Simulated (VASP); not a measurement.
# GaSb (F-43m) in VASP: single point with r2SCAN

Aim: the single point of GaSb with r2SCAN.

Program: VASP 6.6.1. These are calculated values, not measurements. Logs are shortened: lines on timing, memory, paths and dates and some standing lists are left out, and cuts for length are marked.

## 1. The cell of the first run

Symmetry: F-43m, No. 216, cubic system. The conventional cell has a = 6.049 Å, b = 6.049 Å, c = 6.049 Å, α = 90.00°, β = 90.00°, γ = 90.00°. Ga (site symmetry -43m) has 4 Sb at 2.62 Å within 3.5 Å. Sb (site symmetry -43m) has 4 Ga at 2.62 Å within 3.5 Å.

## 2. Single point, r2SCAN

POSCAR reads:

```
GaSb
1.0
    0.0000000000      3.0243850670      3.0243850670
    3.0243850670      0.0000000000      3.0243850670
    3.0243850670      3.0243850670      0.0000000000
Ga Sb
1 1
Direct
    0.0000000000      0.0000000000      0.0000000000
    0.2500000000      0.2500000000      0.2500000000
```

INCAR.step1 reads:

```
SYSTEM = GaSb
ALGO = Normal ; EDIFF = 1E-5
ENCUT = 550 ; GGA = PE
GGA_COMPAT = .False. ; ISMEAR = 0
LASPH = .True. ; LCHARG = .False.
LREAL = .False. ; LWAVE = .True.
NBANDS = 16 ; NELM = 120
PREC = Accurate ; SIGMA = 0.1
```

INCAR.step2 reads:

```
SYSTEM = GaSb
ALGO = Normal ; EDIFF = 1E-6
ENCUT = 550 ; GGA_COMPAT = .False.
ISIF = 2 ; ISMEAR = 0
ISTART = 1 ; LASPH = .True.
LCHARG = .False. ; LMIXTAU = .True.
LREAL = .False. ; LWAVE = .False.
METAGGA = R2SCAN ; NBANDS = 16
NELM = 120 ; PREC = Accurate
SIGMA = 0.1
```

KPOINTS reads:

```
k-points
0
Gamma
  12 12 12
  0 0 0
```

Potentials or basis: VASP PAW PBE potentials, release 64 (Ga_d, Sb).

Started as:

```
$ cat potpaw_PBE.64/Ga_d/POTCAR potpaw_PBE.64/Sb/POTCAR > POTCAR
$ cp INCAR.step1 INCAR
$ mpirun -np 1 vasp_std > vasp.out
$ cp INCAR.step2 INCAR
$ mpirun -np 1 vasp_std > vasp.out
```

OUTCAR:

```text
SYSTEM = GaSb
   EDIFF = 1E-6
   ENCUT = 550
   ISIF = 2
   ISMEAR = 0
   ISTART = 1
   LASPH = .True.
   LREAL = .False.
   METAGGA = R2SCAN
   NELM = 120
   PREC = Accurate

 ion  position               nearest neighbor table
   1  0.000  0.000  0.000-   2 2.62   2 2.62   2 2.62   2 2.62
   2  0.250  0.250  0.250-   1 2.62   1 2.62   1 2.62   1 2.62

  LATTYP: Found a face centered cubic cell.
 ALAT       =     6.0487701340

  Lattice vectors:

 A1 = (   0.0000000000,   3.0243850670,   3.0243850670)
 A2 = (   3.0243850670,   0.0000000000,   3.0243850670)
 A3 = (   3.0243850670,   3.0243850670,   0.0000000000)

Analysis of symmetry for initial positions (statically):
=====================================================================
 Subroutine PRICEL returns:
 Original cell was already a primitive cell.

 Routine SETGRP: Setting up the symmetry group for a
 face centered cubic supercell.

 Subroutine GETGRP returns: Found 24 space group operations
 (whereof 24 operations were pure point group operations)
 out of a pool of 48 trial point group operations.

The static configuration has the point symmetry T_d .

Analysis of symmetry for dynamics (positions and initial velocities):
=====================================================================
 Subroutine PRICEL returns:
 Original cell was already a primitive cell.

 Routine SETGRP: Setting up the symmetry group for a
 face centered cubic supercell.

 Subroutine GETGRP returns: Found 24 space group operations
 (whereof 24 operations were pure point group operations)
 out of a pool of 48 trial point group operations.

The dynamic configuration has the point symmetry T_d .

 Subroutine INISYM returns: Found 24 space group operations
 (whereof 24 operations are pure point group operations),
 and found     1 'primitive' translations

----------------------------------------------------------------------------------------

                                     Primitive cell

  volume of cell :      55.3275

  direct lattice vectors                    reciprocal lattice vectors
     0.000000000  3.024385067  3.024385067    -0.165322864  0.165322864  0.165322864
     3.024385067  0.000000000  3.024385067     0.165322864 -0.165322864  0.165322864
     3.024385067  3.024385067  0.000000000     0.165322864  0.165322864 -0.165322864

  length of vectors
     4.277126380  4.277126380  4.277126380     0.286347599  0.286347599  0.286347599

  position of ions in fractional coordinates (direct lattice)
     0.000000000  0.000000000  0.000000000
     0.250000000  0.250000000  0.250000000

  ion indices of the primitive-cell ions
   primitive index   ion index
                 1           1
                 2           2

----------------------------------------------------------------------------------------

 KPOINTS: k-points

Automatic generation of k-mesh.
 Grid dimensions read from file:
 generate k-points for:   12   12   12

 Generating k-lattice:

  Cartesian coordinates                     Fractional coordinates (reciprocal lattice)
    -0.013776905  0.013776905  0.013776905     0.083333333  0.000000000  0.000000000
     0.013776905 -0.013776905  0.013776905     0.000000000  0.083333333  0.000000000
     0.013776905  0.013776905 -0.013776905     0.000000000  0.000000000  0.083333333

  Length of vectors
     0.023862300  0.023862300  0.023862300

  Shift w.r.t. Gamma in fractional coordinates (k-lattice)
     0.000000000  0.000000000  0.000000000

 Subroutine IBZKPT returns following result:
 ===========================================

 Found     72 irreducible k-points:

 Following reciprocal coordinates:
            Coordinates               Weight
  0.000000  0.000000  0.000000      1.000000
  0.083333  0.000000  0.000000      8.000000
  0.166667  0.000000  0.000000      8.000000
  0.250000  0.000000  0.000000      8.000000
  0.333333  0.000000  0.000000      8.000000
  0.416667  0.000000  0.000000      8.000000
[... 16 lines left out ...]
  0.500000  0.166667  0.000000     24.000000
 -0.416667  0.166667  0.000000     24.000000
 [... further k-points ...]
   k-points           NKPTS =     72   k-points in BZ     NKDIM =     72   number of bands    NBANDS=     16
   number of dos      NEDOS =    301   number of ions     NIONS =      2
   total plane-waves  NPLWV =  46656
   dimension x,y,z NGX =    36 NGY =   36 NGZ =   36
   dimension x,y,z NGXF=    72 NGYF=   72 NGZF=   72
   ions per type =               1   1
   NGX,Y,Z   is equivalent  to a cutoff of  13.99, 13.99, 13.99 a.u.
   NGXF,Y,Z  is equivalent  to a cutoff of  27.99, 27.99, 27.99 a.u.
 SYSTEM =  GaSb
   PREC   = accura    normal or accurate (medium, high low for compatibility)
   ISTART =      1    job   : 0-new  1-cont  2-samecut
   ICHARG =      0    charge: 1-file 2-atom 10-const
   ISPIN  =      1    spin polarized calculation?
   LNONCOLLINEAR =      F non collinear calculations
   LSORBIT =      F    spin-orbit coupling
   LASPH  =      T    aspherical Exc in radial PAW
   ENCUT  =  550.0 eV  40.42 Ry    6.36 a.u.   8.18  8.18  8.18*2*pi/ulx,y,z
   NELM   =    120;   NELMIN=  2; NELMDL=  0     # of ELM steps
   EDIFF  = 0.1E-05   stopping-criterion for ELM
   LREAL  =      F    real-space projection
   EDIFFG = 0.1E-04   stopping-criterion for IOM
   NSW    =      0    number of steps for IOM
   IBRION =     -1    ionic relax: 0-MD 1-quasi-New 2-CG
   NFREE  =      0    steps in history (QN), initial steepest desc. (CG)
   ISIF   =      2    stress and relaxation
   ISYM   =      2    0-nonsym 1-usesym 2-fastsym
   POTIM  = 0.5000    time-step for ionic-motion
   TEBEG  =    0.0;   TEEND  =   0.0 temperature during run
   PSTRESS=    0.0 pullay stress
   NELECT =      18.0000    total number of electrons
   NUPDOWN=      -1.0000    fix difference up-down
   EMIN   =  10.00;   EMAX   =-10.00  energy-range for DOS
   EFERMI =   0.00;   METHOD = LEGACY
   ISMEAR =     0;   SIGMA  =   0.10  broadening in eV -4-tet -1-fermi 0-gaus
   EFERMI_NEDOS =   21; number of points for ismear=-14 and -15
   IALGO  =     38    algorithm
   IMIX   =      4    mixing-type and parameters
     AMIX     =   0.40;   BMIX     =  1.00
     AMIX_MAG =   1.60;   BMIX_MAG =  1.00
  volume/ion in A,a.u.               =      27.66       186.68
  Fermi-wavevector in a.u.,A,eV,Ry     =   1.125949  2.127734 17.248927  1.267760
  Thomas-Fermi vector in A             =   2.262628
   LORBIT       =      0    0 simple, 1 ext, 2 COOP (PROOUT), +10 PAW based schemes
   METAGGA = R2SCAN    functional components
   LHFCALC =     F    Hartree Fock is set to
   AEXX    =    0.0000 exact exchange contribution
   IVDW    =     0    specifies the selected vdW correction
   LEPSILON=     F    determine dielectric tensor
   LRPA    =     F    only Hartree local field effects (RPA)
 non-spin polarized calculation
 Gauss-broadening in eV      SIGMA  =   0.10
  energy-cutoff  :      550.00
  volume of cell :       55.33
 maximum number of plane-waves:      1640
 NGX is ok and might be reduce to    36

 number of electron      18.0000004 magnetization

 Free energy of the ion-electron system (eV)
  ---------------------------------------------------
  ext. energy  EPLUGINS =         0.00000000
  ---------------------------------------------------
  free energy    TOTEN  =       -37.58780816 eV

  energy without entropy =      -37.58780816  energy(sigma->0) =      -37.58780816

 E-fermi :   5.4079     XC(G=0):  -9.8816

 val. band max:        5.0448065152   @ k =   0.0000   0.0000   0.0000
 cond. band min:       5.7568357467   @ k =   0.0000   0.0000   0.0000
 fundamental gap:      0.7120292315
 Fermi energy:         5.4079076088

 k-point     1 :       0.0000    0.0000    0.0000
  band No.  band energies     occupation
      1     -10.5211      2.00000
      2     -10.5211      2.00000
      3     -10.5211      2.00000
      4     -10.4583      2.00000
      5     -10.4583      2.00000
      6      -7.1406      2.00000
[... 8 lines left out ...]
     15      14.1244      0.00000
     16      14.1244      0.00000

 k-point     2 :       0.0833    0.0000    0.0000
  band No.  band energies     occupation
      1     -10.5236      2.00000
      2     -10.5201      2.00000
      3     -10.5201      2.00000
      4     -10.4584      2.00000
      5     -10.4584      2.00000
      6      -7.0619      2.00000
[... 8 lines left out ...]
     15      13.6059      0.00000
     16      13.6059      0.00000

 k-point     3 :       0.1667    0.0000    0.0000
  band No.  band energies     occupation
      1     -10.5301      2.00000
      2     -10.5174      2.00000
      3     -10.5174      2.00000
      4     -10.4586      2.00000
      5     -10.4586      2.00000
      6      -6.8300      2.00000
[... 8 lines left out ...]
     15      13.1098      0.00000
     16      13.1098      0.00000

 k-point     4 :       0.2500    0.0000    0.0000
  band No.  band energies     occupation
      1     -10.5389      2.00000
      2     -10.5138      2.00000
      3     -10.5138      2.00000
      4     -10.4588      2.00000
      5     -10.4588      2.00000
      6      -6.4613      2.00000
[... 8 lines left out ...]
     15      13.0992      0.00000
     16      13.0992      0.00000

 k-point     5 :       0.3333    0.0000    0.0000
  band No.  band energies     occupation
      1     -10.5474      2.00000
      2     -10.5106      2.00000
      3     -10.5106      2.00000
      4     -10.4586      2.00000
      5     -10.4586      2.00000
      6      -5.9965      2.00000
[... 8 lines left out ...]
     15      13.6790      0.00000
     16      13.6790      0.00000

 k-point     6 :       0.4167    0.0000    0.0000
  band No.  band energies     occupation
      1     -10.5535      2.00000
      2     -10.5085      2.00000
      3     -10.5085      2.00000
      4     -10.4582      2.00000
      5     -10.4582      2.00000
      6      -5.5407      2.00000
[... 8 lines left out ...]
     15      14.7131      0.00000
     16      14.7131      0.00000

 k-point     7 :       0.5000    0.0000    0.0000
  band No.  band energies     occupation
      1     -10.5557      2.00000
      2     -10.5078      2.00000
      3     -10.5078      2.00000
      4     -10.4580      2.00000
      5     -10.4580      2.00000
      6      -5.3270      2.00000
[... 8 lines left out ...]
     15      15.6689      0.00000
     16      15.6689      0.00000

 k-point     8 :       0.0833    0.0833    0.0000
  band No.  band energies     occupation
      1     -10.5255      2.00000
      2     -10.5191      2.00000
      3     -10.5191      2.00000
      4     -10.4590      2.00000
      5     -10.4579      2.00000
      6      -7.0355      2.00000
[... 8 lines left out ...]
     15      12.9229      0.00000
     16      14.2198      0.00000

 k-point     9 :       0.1667    0.0833    0.0000
  band No.  band energies     occupation
      1     -10.5310      2.00000
      2     -10.5169      2.00000
      3     -10.5165      2.00000
      4     -10.4598      2.00000
      5     -10.4577      2.00000
      6      -6.8542      2.00000
[... 8 lines left out ...]
     15      12.7613      0.00000
     16      13.9139      0.00000
[... 172 lines left out ...]
 k-point    19 :       0.1667    0.1667    0.0000
  band No.  band energies     occupation
      1     -10.5367      2.00000
      2     -10.5137      2.00000
      3     -10.5137      2.00000
      4     -10.4613      2.00000
      5     -10.4570      2.00000
      6      -6.7242      2.00000
[... 8 lines left out ...]
     15      13.2619      0.00000
     16      14.5060      0.00000

 k-point    20 :       0.2500    0.1667    0.0000
  band No.  band energies     occupation
      1     -10.5438      2.00000
      2     -10.5105      2.00000
      3     -10.5100      2.00000
      4     -10.4626      2.00000
      5     -10.4565      2.00000
      6      -6.4476      2.00000
[... 8 lines left out ...]
     15      14.0784      0.00000
     16      14.5020      0.00000

 k-point    21 :       0.3333    0.1667    0.0000
  band No.  band energies     occupation
      1     -10.5507      2.00000
      2     -10.5078      2.00000
      3     -10.5065      2.00000
      4     -10.4633      2.00000
      5     -10.4563      2.00000
      6      -6.0465      2.00000
[... 8 lines left out ...]
     15      14.3934      0.00000
     16      14.7949      0.00000

 k-point    22 :       0.4167    0.1667    0.0000
  band No.  band energies     occupation
      1     -10.5563      2.00000
      2     -10.5059      2.00000
      3     -10.5041      2.00000
      4     -10.4630      2.00000
      5     -10.4565      2.00000
      6      -5.5766      2.00000
[... 8 lines left out ...]
     15      15.0568      0.00000
     16      15.5904      0.00000

 k-point    23 :       0.5000    0.1667    0.0000
  band No.  band energies     occupation
      1     -10.5594      2.00000
      2     -10.5049      2.00000
      3     -10.5032      2.00000
      4     -10.4618      2.00000
      5     -10.4572      2.00000
      6      -5.1798      2.00000
[... 8 lines left out ...]
     15      15.6470      0.00000
     16      15.6952      0.00000

 k-point    24 :      -0.4167    0.1667    0.0000
  band No.  band energies     occupation
      1     -10.5593      2.00000
      2     -10.5048      2.00000
      3     -10.5038      2.00000
      4     -10.4603      2.00000
      5     -10.4584      2.00000
      6      -5.1132      2.00000
[... 8 lines left out ...]
     15      14.3220      0.00000
     16      14.9057      0.00000

 [... further k-points ...]

------------------------ aborting loop because EDIFF is reached ----------------------------------------

  FORCE on cell =-STRESS in cart. coord.  units (eV):
  Direction    XX          YY          ZZ          XY          YZ          ZX
  --------------------------------------------------------------------------------------
  -------------------------------------------------------------------------------------
  Total        0.8741244      0.8741244      0.8741244      0.0000000      0.0000000      0.0000000
  in kB       25.3129392     25.3129392     25.3129392      0.0000000      0.0000000      0.0000000
  external PRESSURE =      25.3129392 kB  Pullay stress =       0.0000000 kB

 VOLUME and BASIS-vectors are now :
 -----------------------------------------------------------------------------
  energy-cutoff  :      550.00
  volume of cell :       55.33
      direct lattice vectors                 reciprocal lattice vectors
     0.000000000  3.024385067  3.024385067    -0.165322864  0.165322864  0.165322864
     3.024385067  0.000000000  3.024385067     0.165322864 -0.165322864  0.165322864
     3.024385067  3.024385067  0.000000000     0.165322864  0.165322864 -0.165322864

 POSITION                                       TOTAL-FORCE (eV/Angst)
 -----------------------------------------------------------------------------------
      0.00000      0.00000      0.00000         0.000000     -0.000000     -0.000000
      1.51219      1.51219      1.51219         0.000000      0.000000      0.000000
 -----------------------------------------------------------------------------------
    total drift:                               -0.000000     -0.000000     -0.000000

  FREE ENERGIE OF THE ION-ELECTRON SYSTEM (eV)
  ---------------------------------------------------
  free  energy   TOTEN  =       -37.5878081645 eV

  energy  without entropy=      -37.5878081642  energy(sigma->0) =      -37.58780816
```

It took 3.1 min on 1 thread of Intel Xeon (Emerald Rapids), shared host; peak memory 0.26 GiB.

Results:

```
Free energy            : -37.5878 eV
Pressure               : 2.5 GPa
Band gap on the k mesh : 0.71 eV
```

Caveat: semilocal functionals underestimate gaps, and a narrow one can read as zero; the PAW data sets were made with another functional, which shifts forces and pressure a little; spin-orbit coupling is left out, which moves the levels of the heavy elements.
